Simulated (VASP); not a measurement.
# NaF (Fm-3m) in VASP: further runs

NaF is run at these levels: LDA; tasks: single point.

Program: VASP 6.6.1. These are calculated values, not measurements. Logs are shortened: lines on timing, memory, paths and dates and some standing lists are left out, and cuts for length are marked.

## (1) The cell of the first run

Symmetry: Fm-3m, No. 225, cubic system. The conventional cell has a = 4.502 Å, b = 4.502 Å, c = 4.502 Å, α = 90.00°, β = 90.00°, γ = 90.00°. Within 3.0 Å of Na (site symmetry m-3m) lie 6 F at 2.25 Å. F (site symmetry m-3m) has 6 Na at 2.25 Å within 3.0 Å.

## (2) Single point, LDA

Contents of INCAR:

```
ALGO = Normal
EDIFF = 1E-6
ENCUT = 600
GGA = CA
GGA_COMPAT = False
ISIF = 2
ISMEAR = 0
LASPH = True
LCHARG = False
LREAL = False
LWAVE = False
NBANDS = 14
NELM = 120
PREC = Accurate
SIGMA = 0.02
```

Contents of KPOINTS:

```
k-points
0
Gamma
  8 8 8
```

Contents of POSCAR:

```
NaF
1.0
    0.0000000000      2.2511314900      2.2511314900
    2.2511314900      0.0000000000      2.2511314900
    2.2511314900      2.2511314900      0.0000000000
Na F
1 1
Direct
    0.0000000000      0.0000000000      0.0000000000
    0.5000000000      0.5000000000      0.5000000000
```

Potentials or basis: VASP PAW LDA potentials, release 64 (Na_pv, F).

Launch:

```sh
> cat potpaw_LDA.64/Na_pv/POTCAR potpaw_LDA.64/F/POTCAR > POTCAR
> mpirun -np 1 vasp_std > vasp.out
```

OUTCAR:

```text
EDIFF = 1E-6
   ENCUT = 600
   GGA = CA
   ISIF = 2
   ISMEAR = 0
   LASPH = True
   LREAL = False
   NELM = 120
   PREC = Accurate

 ion  position               nearest neighbor table
   1  0.000  0.000  0.000-   2 2.25   2 2.25   2 2.25   2 2.25   2 2.25   2 2.25
   2  0.500  0.500  0.500-   1 2.25   1 2.25   1 2.25   1 2.25   1 2.25   1 2.25

  LATTYP: Found a face centered cubic cell.
 ALAT       =     4.5022629800

  Lattice vectors:

 A1 = (   0.0000000000,   2.2511314900,   2.2511314900)
 A2 = (   2.2511314900,   0.0000000000,   2.2511314900)
 A3 = (   2.2511314900,   2.2511314900,   0.0000000000)

Analysis of symmetry for initial positions (statically):
=====================================================================
 Subroutine PRICEL returns:
 Original cell was already a primitive cell.

 Routine SETGRP: Setting up the symmetry group for a
 face centered cubic supercell.

 Subroutine GETGRP returns: Found 48 space group operations
 (whereof 48 operations were pure point group operations)
 out of a pool of 48 trial point group operations.

The static configuration has the point symmetry O_h .

Analysis of symmetry for dynamics (positions and initial velocities):
=====================================================================
 Subroutine PRICEL returns:
 Original cell was already a primitive cell.

 Routine SETGRP: Setting up the symmetry group for a
 face centered cubic supercell.

 Subroutine GETGRP returns: Found 48 space group operations
 (whereof 48 operations were pure point group operations)
 out of a pool of 48 trial point group operations.

The dynamic configuration has the point symmetry O_h .

 Subroutine INISYM returns: Found 48 space group operations
 (whereof 48 operations are pure point group operations),
 and found     1 'primitive' translations

----------------------------------------------------------------------------------------

                                     Primitive cell

  volume of cell :      22.8156

  direct lattice vectors                    reciprocal lattice vectors
     0.000000000  2.251131490  2.251131490    -0.222110526  0.222110526  0.222110526
     2.251131490  0.000000000  2.251131490     0.222110526 -0.222110526  0.222110526
     2.251131490  2.251131490  0.000000000     0.222110526  0.222110526 -0.222110526

  length of vectors
     3.183580684  3.183580684  3.183580684     0.384706716  0.384706716  0.384706716

  position of ions in fractional coordinates (direct lattice)
     0.000000000  0.000000000  0.000000000
     0.500000000  0.500000000  0.500000000

  ion indices of the primitive-cell ions
   primitive index   ion index
                 1           1
                 2           2

----------------------------------------------------------------------------------------

 KPOINTS: k-points

Automatic generation of k-mesh.
 Grid dimensions read from file:
 generate k-points for:    8    8    8

 Generating k-lattice:

  Cartesian coordinates                     Fractional coordinates (reciprocal lattice)
    -0.027763816  0.027763816  0.027763816     0.125000000  0.000000000  0.000000000
     0.027763816 -0.027763816  0.027763816     0.000000000  0.125000000  0.000000000
     0.027763816  0.027763816 -0.027763816     0.000000000  0.000000000  0.125000000

  Length of vectors
     0.048088340  0.048088340  0.048088340

  Shift w.r.t. Gamma in fractional coordinates (k-lattice)
     0.000000000  0.000000000  0.000000000

 Subroutine IBZKPT returns following result:
 ===========================================

 Found     29 irreducible k-points:

 Following reciprocal coordinates:
            Coordinates               Weight
  0.000000  0.000000  0.000000      1.000000
  0.125000  0.000000  0.000000      8.000000
  0.250000  0.000000  0.000000      8.000000
  0.375000  0.000000  0.000000      8.000000
  0.500000  0.000000  0.000000      4.000000
  0.125000  0.125000  0.000000      6.000000
[... 16 lines left out ...]
  0.500000  0.250000  0.125000     48.000000
 -0.375000  0.250000  0.125000     24.000000
 [... further k-points ...]
   k-points           NKPTS =     29   k-points in BZ     NKDIM =     29   number of bands    NBANDS=     14
   number of dos      NEDOS =    301   number of ions     NIONS =      2
   total plane-waves  NPLWV =  21952
   dimension x,y,z NGX =    28 NGY =   28 NGZ =   28
   dimension x,y,z NGXF=    56 NGYF=   56 NGZF=   56
   ions per type =               1   1
   NGX,Y,Z   is equivalent  to a cutoff of  14.62, 14.62, 14.62 a.u.
   NGXF,Y,Z  is equivalent  to a cutoff of  29.24, 29.24, 29.24 a.u.
 SYSTEM =  unknown system
   PREC   = accura    normal or accurate (medium, high low for compatibility)
   ISTART =      0    job   : 0-new  1-cont  2-samecut
   ICHARG =      2    charge: 1-file 2-atom 10-const
   ISPIN  =      1    spin polarized calculation?
   LNONCOLLINEAR =      F non collinear calculations
   LSORBIT =      F    spin-orbit coupling
   LASPH  =      T    aspherical Exc in radial PAW
   ENCUT  =  600.0 eV  44.10 Ry    6.64 a.u.   6.36  6.36  6.36*2*pi/ulx,y,z
   NELM   =    120;   NELMIN=  2; NELMDL= -5     # of ELM steps
   EDIFF  = 0.1E-05   stopping-criterion for ELM
   LREAL  =      F    real-space projection
[... 7 lines left out ...]
   TEBEG  =    0.0;   TEEND  =   0.0 temperature during run
   PSTRESS=    0.0 pullay stress
   NELECT =      14.0000    total number of electrons
   NUPDOWN=      -1.0000    fix difference up-down
   EMIN   =  10.00;   EMAX   =-10.00  energy-range for DOS
   EFERMI =   0.00;   METHOD = LEGACY
   ISMEAR =     0;   SIGMA  =   0.02  broadening in eV -4-tet -1-fermi 0-gaus
   EFERMI_NEDOS =   21; number of points for ismear=-14 and -15
   IALGO  =     38    algorithm
   IMIX   =      4    mixing-type and parameters
     AMIX     =   0.40;   BMIX     =  1.00
     AMIX_MAG =   1.60;   BMIX_MAG =  1.00
  volume/ion in A,a.u.               =      11.41        76.98
  Fermi-wavevector in a.u.,A,eV,Ry     =   1.391148  2.628888 26.331254  1.935293
  Thomas-Fermi vector in A             =   2.515015
   LORBIT       =      0    0 simple, 1 ext, 2 COOP (PROOUT), +10 PAW based schemes
   GGA     = CA    functional components
   LHFCALC =     F    Hartree Fock is set to
   AEXX    =    0.0000 exact exchange contribution
   IVDW    =     0    specifies the selected vdW correction
   LEPSILON=     F    determine dielectric tensor
   LRPA    =     F    only Hartree local field effects (RPA)
 non-spin polarized calculation
 Gauss-broadening in eV      SIGMA  =   0.02
  energy-cutoff  :      600.00
  volume of cell :       22.82
 maximum number of plane-waves:       778
 NGX is ok and might be reduce to    28

 number of electron      14.0000003 magnetization

 Free energy of the ion-electron system (eV)
  ---------------------------------------------------
  ext. energy  EPLUGINS =         0.00000000
  ---------------------------------------------------
  free energy    TOTEN  =        -9.33450334 eV

  energy without entropy =       -9.33450334  energy(sigma->0) =       -9.33450334

 E-fermi :  -2.0292     XC(G=0): -10.3854

 val. band max:       -2.1127111769   @ k =   0.0000   0.0000   0.0000
 cond. band min:       4.3267056370   @ k =   0.0000   0.0000   0.0000
 fundamental gap:      6.4394168139
 Fermi energy:        -2.0291521071

 k-point     1 :       0.0000    0.0000    0.0000
  band No.  band energies     occupation
      1     -21.0359      2.00000
      2     -20.6308      2.00000
      3     -20.6308      2.00000
      4     -20.6308      2.00000
      5      -2.1127      2.00000
      6      -2.1127      2.00000
      7      -2.1127      2.00000
      8       4.3267      0.00000
      9      17.0212      0.00000
     10      17.0212      0.00000
     11      17.0212      0.00000
     12      20.0187      0.00000
     13      22.3472      0.00000
     14      22.3472      0.00000

 k-point     2 :       0.1250    0.0000    0.0000
  band No.  band energies     occupation
      1     -21.2496      2.00000
      2     -20.6331      2.00000
      3     -20.6331      2.00000
      4     -20.3893      2.00000
      5      -2.4625      2.00000
      6      -2.1602      2.00000
      7      -2.1602      2.00000
      8       4.9145      0.00000
      9      15.2348      0.00000
     10      17.2979      0.00000
     11      17.2979      0.00000
     12      21.8350      0.00000
     13      21.8350      0.00000
     14      22.1091      0.00000

 k-point     3 :       0.2500    0.0000    0.0000
  band No.  band energies     occupation
      1     -21.5181      2.00000
      2     -20.6388      2.00000
      3     -20.6388      2.00000
      4     -20.0525      2.00000
      5      -3.1678      2.00000
      6      -2.2730      2.00000
      7      -2.2730      2.00000
      8       6.2958      0.00000
      9      13.1484      0.00000
     10      17.9355      0.00000
     11      17.9355      0.00000
     12      21.2000      0.00000
     13      21.2000      0.00000
     14      23.1230      0.00000
[... 324 lines left out ...]
 k-point    23 :       0.5000    0.2500    0.1250
  band No.  band energies     occupation
      1     -21.5386      2.00000
      2     -20.7044      2.00000
      3     -20.6641      2.00000
      4     -19.9260      2.00000
      5      -3.5626      2.00000
      6      -2.7000      2.00000
      7      -2.4739      2.00000
      8       8.8325      0.00000
      9      11.5883      0.00000
     10      15.8358      0.00000
     11      17.7461      0.00000
     12      19.9370      0.00000
     13      22.1423      0.00000
     14      26.6473      0.00000

 k-point    24 :      -0.3750    0.2500    0.1250
  band No.  band energies     occupation
      1     -21.5554      2.00000
      2     -20.7088      2.00000
      3     -20.6743      2.00000
      4     -19.8874      2.00000
      5      -3.6447      2.00000
      6      -2.7934      2.00000
      7      -2.5182      2.00000
      8       9.8445      0.00000
      9      10.9039      0.00000
     10      15.5121      0.00000
     11      17.4596      0.00000
     12      20.6070      0.00000
     13      21.7142      0.00000
     14      26.8056      0.00000

 [... further k-points ...]

------------------------ aborting loop because EDIFF is reached ----------------------------------------

  FORCE on cell =-STRESS in cart. coord.  units (eV):
  Direction    XX          YY          ZZ          XY          YZ          ZX
  --------------------------------------------------------------------------------------
  -------------------------------------------------------------------------------------
  Total       -0.0193269     -0.0193269     -0.0193269      0.0000000     -0.0000000     -0.0000000
  in kB       -1.3571854     -1.3571854     -1.3571854      0.0000000     -0.0000000     -0.0000000
  external PRESSURE =      -1.3571854 kB  Pullay stress =       0.0000000 kB

 VOLUME and BASIS-vectors are now :
 -----------------------------------------------------------------------------
  energy-cutoff  :      600.00
  volume of cell :       22.82
      direct lattice vectors                 reciprocal lattice vectors
     0.000000000  2.251131490  2.251131490    -0.222110526  0.222110526  0.222110526
     2.251131490  0.000000000  2.251131490     0.222110526 -0.222110526  0.222110526
     2.251131490  2.251131490  0.000000000     0.222110526  0.222110526 -0.222110526

 POSITION                                       TOTAL-FORCE (eV/Angst)
 -----------------------------------------------------------------------------------
      0.00000      0.00000      0.00000        -0.000000      0.000000     -0.000000
      2.25113      2.25113      2.25113         0.000000     -0.000000      0.000000
 -----------------------------------------------------------------------------------
    total drift:                                0.000000      0.000000      0.000000

  FREE ENERGIE OF THE ION-ELECTRON SYSTEM (eV)
  ---------------------------------------------------
  free  energy   TOTEN  =        -9.3345033429 eV

  energy  without entropy=       -9.3345033429  energy(sigma->0) =       -9.33450334
```

It took 6.9 s on 1 thread of Intel Xeon 8481C, shared host; peak memory 0.14 GiB.

Results:

| Item | Value |
| --- | --- |
| Free energy | -9.3345 eV |
| Pressure | -0.1 GPa |
| Band gap on the k mesh | 6.44 eV |

## (3) Single point, LDA

Contents of INCAR:

```
  PREC = Accurate
  ENCUT = 600
  EDIFF = 1E-6
  ISMEAR = 0
  SIGMA = 0.02
  LREAL = False
  LASPH = True
  NELM = 120
  ALGO = Normal
  ISIF = 2
  LWAVE = False
  LCHARG = False
  NBANDS = 14
  GGA_COMPAT = False
```

Contents of KPOINTS:

```
Automatic mesh
0
Gamma
  10 10 10
```

POSCAR is that of step 2.

Potentials or basis: VASP PAW LDA potentials, release 64 (Na_pv, F).

Launch:

```sh
> cat potpaw_LDA.64/Na_pv/POTCAR potpaw_LDA.64/F/POTCAR > POTCAR
> mpirun -np 1 vasp_std > vasp.out
```

Wall time 9.5 s (1 thread of Intel Xeon 8481C, shared host); peak memory 0.14 GiB.

It converged, with:

```
Free energy            : -9.3345 eV
Pressure               : -0.1 GPa
Band gap on the k mesh : 6.44 eV
```

Levels at points of the mesh, in eV from the valence-band top:
```tsv
k point	band 3	band 4	band 5	band 6	band 7	band 8	band 9	band 10	band 11	band 12
(0.00, 0.00, 0.00)	-18.52	-18.52	0.00	0.00	0.00	6.44	19.13	19.13	19.13	22.13
(0.50, 0.00, 0.00)	-18.53	-17.60	-1.87	-0.32	-0.32	10.92	12.83	20.61	20.61	23.49
(0.50, 0.50, 0.00)	-18.59	-18.58	-1.47	-0.46	-0.46	13.11	13.47	14.11	20.46	20.46
```
